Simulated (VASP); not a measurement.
# CaO (Fm-3m) in VASP: phonons with r2SCAN

Aim: the phonons of CaO with r2SCAN.

Program: VASP 6.6.1. These are calculated values, not measurements. Logs are shortened: lines on timing, memory, paths and dates and some standing lists are left out, and cuts for length are marked.

**1. The cell of the first run**

The structure is cubic, space group Fm-3m (No. 225). The conventional cell has a = 4.795 Å, b = 4.795 Å, c = 4.795 Å, α = 90.00°, β = 90.00°, γ = 90.00°. Ca (site symmetry m-3m) has 6 O at 2.40 Å within 3.2 Å. O (site symmetry m-3m) has 6 Ca at 2.40 Å within 3.2 Å.

**2. Phonons, r2SCAN**

Input file INCAR:

```
SYSTEM = CaO
PREC = Accurate
ENCUT = 520
EDIFF = 1E-8
ISMEAR = 0
SIGMA = 0.01
LREAL = .False.
LASPH = .True.
NELM = 100
ALGO = Normal
ISIF = 2
LWAVE = .False.
LCHARG = .False.
METAGGA = R2SCAN
LMIXTAU = .True.
NBANDS = 15
IBRION = 6
NFREE = 2
POTIM = 0.015
NSW = 1
```

Input file KPOINTS:

```
Automatic mesh
0
Gamma
  8 8 8
  0 0 0
```

Input file POSCAR:

```
CaO
1.0
    0.0000000000      2.3976771407      2.3976771407
    2.3976771407      0.0000000000      2.3976771407
    2.3976771407      2.3976771407      0.0000000000
Ca O
1 1
Direct
    0.0000000000      0.0000000000      0.0000000000
    0.5000000000      0.5000000000      0.5000000000
```

Potentials or basis: VASP PAW PBE potentials, release 64 (Ca_sv, O).

The run is started by

```console
$ cat potpaw_PBE.64/Ca_sv/POTCAR potpaw_PBE.64/O/POTCAR > POTCAR
$ mpirun -np 1 vasp_std > vasp.out
```

OUTCAR:

```text
SYSTEM = CaO
   PREC = Accurate
   ENCUT = 520
   EDIFF = 1E-8
   ISMEAR = 0
   LREAL = .False.
   LASPH = .True.
   NELM = 100
   ISIF = 2
   METAGGA = R2SCAN
   IBRION = 6
   NFREE = 2
   POTIM = 0.015
   NSW = 1

 ion  position               nearest neighbor table
   1  0.000  0.000  0.000-   2 2.40   2 2.40   2 2.40   2 2.40   2 2.40   2 2.40
   2  0.500  0.500  0.500-   1 2.40   1 2.40   1 2.40   1 2.40   1 2.40   1 2.40

  LATTYP: Found a face centered cubic cell.
 ALAT       =     4.7953542814

  Lattice vectors:

 A1 = (   0.0000000000,   2.3976771407,   2.3976771407)
 A2 = (   2.3976771407,   0.0000000000,   2.3976771407)
 A3 = (   2.3976771407,   2.3976771407,   0.0000000000)

Analysis of symmetry for initial positions (statically):
=====================================================================
 Subroutine PRICEL returns:
 Original cell was already a primitive cell.

 Routine SETGRP: Setting up the symmetry group for a
 face centered cubic supercell.

 Subroutine GETGRP returns: Found 48 space group operations
 (whereof 48 operations were pure point group operations)
 out of a pool of 48 trial point group operations.

The static configuration has the point symmetry O_h .

Analysis of symmetry for dynamics (positions and initial velocities):
=====================================================================
 Subroutine PRICEL returns:
 Original cell was already a primitive cell.

 Routine SETGRP: Setting up the symmetry group for a
 face centered cubic supercell.

 Subroutine GETGRP returns: Found 48 space group operations
 (whereof 48 operations were pure point group operations)
 out of a pool of 48 trial point group operations.

The dynamic configuration has the point symmetry O_h .

 Subroutine INISYM returns: Found 48 space group operations
 (whereof 48 operations are pure point group operations),
 and found     1 'primitive' translations

----------------------------------------------------------------------------------------

                                     Primitive cell

[... 283 lines left out ...]

 number of electron      15.9999999 magnetization

 Free energy of the ion-electron system (eV)
  ---------------------------------------------------
  ext. energy  EPLUGINS =         0.00000000
  ---------------------------------------------------
  free energy    TOTEN  =       -19.45266829 eV

  energy without entropy =      -19.45266829  energy(sigma->0) =      -19.45266829

 E-fermi :   2.2180     XC(G=0): -11.1108

 val. band max:        2.0532096096   @ k =   0.0000   0.0000   0.0000
 cond. band min:       6.2408214126   @ k =   0.0000   0.5000   0.5000
 fundamental gap:      4.1876118030
 Fermi energy:         2.2179641256

 k-point     1 :       0.0000    0.0000    0.0000
  band No.  band energies     occupation
      1     -36.9727      2.00000
      2     -16.8599      2.00000
      3     -16.8596      2.00000
      4     -16.8596      2.00000
      5     -14.4325      2.00000
      6       2.0532      2.00000
      7       2.0532      2.00000
      8       2.0532      2.00000
      9       7.5406      0.00000
     10       8.9243      0.00000
     11       8.9253      0.00000
     12       8.9253      0.00000
     13      10.5321      0.00000
     14      10.5337      0.00000
[... 401 lines left out ...]
      2     -17.8451      2.00000
      3     -17.1002      2.00000
      4     -16.9862      2.00000
      5     -13.4335      2.00000
      6       0.0185      2.00000
      7       0.9288      2.00000
      8       0.9924      2.00000
      9       9.4604      0.00000
     10       9.5521      0.00000
     11      11.5469      0.00000
     12      11.7794      0.00000
     13      13.0861      0.00000
     14      14.8568      0.00000
     15      17.0231      0.00000

 [... further k-points ...]

------------------------ aborting loop because EDIFF is reached ----------------------------------------

  FORCE on cell =-STRESS in cart. coord.  units (eV):
  Direction    XX          YY          ZZ          XY          YZ          ZX
  --------------------------------------------------------------------------------------
  -------------------------------------------------------------------------------------
  Total        0.1851832      0.1783289      0.1783289     -0.0000000     -0.0000000      0.0000000
  in kB       10.7624251     10.3640659     10.3640659     -0.0000000     -0.0000000      0.0000000
  external PRESSURE =      10.4968523 kB  Pullay stress =       0.0000000 kB
[... 17 lines left out ...]
  FREE ENERGIE OF THE ION-ELECTRON SYSTEM (eV)
  ---------------------------------------------------
  free  energy   TOTEN  =       -19.4526682919 eV

  energy  without entropy=      -19.4526682919  energy(sigma->0) =      -19.45266829

 INTERNAL STRAIN TENSORS FROM DISPLACED ATOMS
 ============================================

 INTERNAL STRAIN TENSOR FOR ION    1 for displacements in x,y,z  (eV/Angst):
          X           Y           Z          XY          YZ          ZX
  --------------------------------------------------------------------------------
  x     0.00000     0.00000     0.00000     0.00000     0.00000     0.00000
  y     0.00000     0.00000     0.00000     0.00000     0.00000     0.00000
  z     0.00000     0.00000     0.00000     0.00000     0.00000     0.00000

 INTERNAL STRAIN TENSOR FOR ION    2 for displacements in x,y,z  (eV/Angst):
          X           Y           Z          XY          YZ          ZX
  --------------------------------------------------------------------------------
  x     0.00000     0.00000     0.00000     0.00000     0.00000     0.00000
  y     0.00000     0.00000     0.00000     0.00000     0.00000     0.00000
  z     0.00000     0.00000     0.00000     0.00000     0.00000     0.00000

 Eigenvectors and eigenvalues of the dynamical matrix
 ----------------------------------------------------

   1 f  =    8.930164 THz    56.109873 2PiTHz  297.878195 cm-1    36.932173 meV
             X         Y         Z           dx          dy          dz
      0.000000  0.000000  0.000000    -0.532779   -0.011672    0.000000
      2.397677  2.397677  2.397677     0.845971    0.018533    0.000000
[... 21 lines left out ...]
   6 f/i=    0.013137 THz     0.082543 2PiTHz    0.438210 cm-1     0.054331 meV
             X         Y         Z           dx          dy          dz
      0.000000  0.000000  0.000000     0.825782   -0.184646    0.000000
      2.397677  2.397677  2.397677     0.520064   -0.116287    0.000000

 ELASTIC MODULI CONTR FROM IONIC RELAXATION (kBar)
 Direction    XX          YY          ZZ          XY          YZ          ZX
 --------------------------------------------------------------------------------
 XX           0.0000      0.0000      0.0000      0.0000      0.0000      0.0000
 YY           0.0000      0.0000      0.0000      0.0000      0.0000      0.0000
 ZZ           0.0000      0.0000      0.0000      0.0000      0.0000      0.0000
 XY           0.0000      0.0000      0.0000      0.0000      0.0000      0.0000
 YZ           0.0000      0.0000      0.0000      0.0000      0.0000      0.0000
 ZX           0.0000      0.0000      0.0000      0.0000      0.0000      0.0000
 --------------------------------------------------------------------------------
```

OSZICAR:

```text
N       E                     dE             d eps       ncg     rms          rms(c)
DAV:   1     0.117787860607E+03    0.11779E+03   -0.84376E+03   870   0.110E+03
DAV:   2    -0.201020569066E+02   -0.13789E+03   -0.12775E+03  1088   0.297E+02
DAV:   3    -0.251409648128E+02   -0.50389E+01   -0.50032E+01  1073   0.604E+01
DAV:   4    -0.252768825440E+02   -0.13592E+00   -0.13585E+00  1135   0.861E+00
[... 70 lines left out ...]
DAV:   9    -0.194526680758E+02   -0.23397E-05   -0.27349E-06  1966   0.165E-02    0.989E-04
DAV:  10    -0.194526682300E+02   -0.15422E-06   -0.11110E-07  2240   0.378E-03    0.327E-04
DAV:  11    -0.194526683051E+02   -0.75157E-07   -0.20447E-08  1952   0.167E-03    0.131E-04
DAV:  12    -0.194526682850E+02    0.20171E-07   -0.10856E-08  1533   0.119E-03    0.343E-05
DAV:  13    -0.194526682919E+02   -0.69415E-08   -0.61477E-10  1004   0.267E-04
   5 F= -.19452668E+02 E0= -.19452668E+02  d E =-.426181-122
```

Wall time 3.9 min (1 thread of Intel Xeon 6975P-C (Granite Rapids), shared host); peak memory 0.19 GiB.

Results:

- Highest phonon frequency at Γ, LO-TO splitting left out: 298 cm⁻¹

Phonon frequencies in cm⁻¹ (negative: imaginary):
```tsv
q point	frequencies
(0.000, 0.000, 0.000)	0 0 0 298 298 298
```

Caveat: the cell stands under pressure or tension, which shifts response properties; the PAW data sets were made with another functional, which shifts forces and pressure a little.
